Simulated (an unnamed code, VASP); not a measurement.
# Two plane-wave programs on CrO2

Contents of POSCAR:

```
CrO2
1.0
    0.0000000000      2.3830650000      2.3830650000
    2.3830650000      0.0000000000      2.3830650000
    2.3830650000      2.3830650000      0.0000000000
Cr O
1 2
Direct
    0.0000000000      0.0000000000      0.0000000000
    0.2500000000      0.2500000000      0.2500000000
    0.7500000000      0.7500000000      0.7500000000
```

File INCAR.step1:

```
SYSTEM = CrO2
PREC = Accurate
ENCUT = 600
ISMEAR = -1
SIGMA = 0.05
LREAL = .False.
LASPH = .True.
NELM = 150
ISPIN = 2
MAGMOM = 3 0 0
LMAXMIX = 4
GGA = PE
ALGO = Normal
EDIFF = 1E-4
LWAVE = .True.
LCHARG = .False.
```

Contents of INCAR.step2:

```
SYSTEM = CrO2
PREC = Accurate
ENCUT = 600
EDIFF = 1E-6
ISMEAR = -1
SIGMA = 0.05
LREAL = .False.
LASPH = .True.
NELM = 150
ALGO = Normal
ISIF = 3
LWAVE = .False.
LCHARG = .False.
ISPIN = 2
MAGMOM = 3 0 0
LORBIT = 11
LMAXMIX = 4
METAGGA = R2SCAN
LMIXTAU = .True.
IBRION = 2
NSW = 60
EDIFFG = -0.01
ISTART = 1
```

Contents of KPOINTS:

```
Automatic mesh
0
Gamma
  7 7 7
  0 0 0
```

Contents of input.yaml:

```yaml
crystal:
  lattice:
    - [0.0, 2.383065, 2.383065]
    - [2.383065, 0.0, 2.383065]
    - [2.383065, 2.383065, 0.0]
  atoms:
    - { symbol: Cr, position: [0.0, 0.0, 0.0], spin: 3.0 }
    - { symbol: O, position: [0.25, 0.25, 0.25] }
    - { symbol: O, position: [0.75, 0.75, 0.75] }
hamiltonian:
  xc: r2scan
  pseudopotentials: { kind: paw }
magnetization:
  spin_polarized: true
kpoints:
  mp_grid: { grid: [7, 7, 7] }
scf:
  occupations: { method: fermi_dirac, width: 0.05 }
output:
  forces: true
  stress: true
  eigenvalues: true
relax:
  f_tol: 0.01
  max_steps: 40
  cell: { stress_tol: 0.05 }
```

Alike in both runs: task relaxation of cell and atoms; functional r2SCAN; k mesh 7 × 7 × 7; occupations fermi-dirac, width 0.05 eV; collinear spin.

```csv
,VASP,unnamed code
version,VASP 6.6.1,unnamed code
potentials or method,"VASP PAW PBE potentials, release 64 (Cr_pv, O)",unnamed-code PAW
plane-wave cutoff (eV),600,500
valence electrons in the cell,24,26
```

The unnamed code gave:

```
gap on the k mesh at the Fermi level, each at its own relaxed structure (eV)  : 0.92
net moment per atom (μB)                                                      : 0.67
size of the moment on the site where the two differ most (μB)                 : 1.93
relaxed volume (Å³/atom)                                                      : 8.50
relaxed length of the cell vector where the two differ most in proportion (Å) : 3.304
```

Q: Which values does VASP return?

A: gap on the k mesh at the Fermi level, each at its own relaxed structure (eV): 0.51; net moment per atom (μB): 0.67; size of the moment on the site where the two differ most (μB): 2.35; relaxed volume (Å³/atom): 8.53; relaxed length of the cell vector where the two differ most in proportion (Å): 3.308.

VASP's potentials were made for PBE, not for r2SCAN. Site moments also hang on the region over which each program counts them. VASP's potentials hold 24 valence electrons a cell and the unnamed code's 26, so a difference there can come from the potentials and not from the codes.

Noted on the unnamed code's run: the magnetic or orbital state may not be the lowest; odd divisions of the mesh miss points on the zone boundary, where band edges often lie, so the gap on the mesh can be too wide; the plane-wave basis is chosen anew once the cell has moved, so the energies of steps on either side of that aren't comparable.

How long it took:

|  | VASP | unnamed code |
| --- | --- | --- |
| wall time | not given | 14 s |
| run on | 1 core | 2 threads |
| processor | Intel Xeon 8259CL | Arm Neoverse V1 |
| launch command | `mpirun -np 1 vasp_std > vasp.out` | `dft run input.yaml --threads 2 --pin off --max-ram 5632MiB --backend cpu --events-out ev --progress --plain --runs-dir out` |

Each run was timed once on a host shared with other jobs, which can slow it. The unnamed code's time covers its whole relaxation, of 5 steps. The unnamed code was a development build.
